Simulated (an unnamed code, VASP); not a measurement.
One calculation of MoS2, two programs

```
Mo S
1.0
     3.22661    0.00000    0.00000
    -1.61331    2.79433    0.00000
     0.00000    0.00000    6.24630
Mo S
1 2
Direct
  0.00000 0.00000 0.50000
  0.33333 0.66667 0.25222
  0.66667 0.33333 0.74778
```

Alike in both runs: functional r2SCAN; k mesh 12 × 12 × 6; no spin polarisation.

The unnamed code relaxed the structure, and its values are those at the end. VASP's run is a single point on that final structure, the one shown.

|  | VASP | unnamed code |
| --- | --- | --- |
| version | VASP 6.6.1 | unnamed code |
| potentials or method | VASP PAW PBE potentials, release 64 (Mo_sv, S), cutoff 520 eV | plane waves, PAW |
| occupations | fermi-dirac, width 0.1 eV | fermi-dirac |
| valence electrons in the cell | 26 | 26 |

VASP gave:

```
pressure (GPa)                     : 0.0
rms of the force components (eV/Å) : 0.003
```

Estimate the unnamed code's values.

pressure (GPa): 0.0; rms of the force components (eV/Å): 0.001.

VASP's potentials were made for PBE, not for r2SCAN.
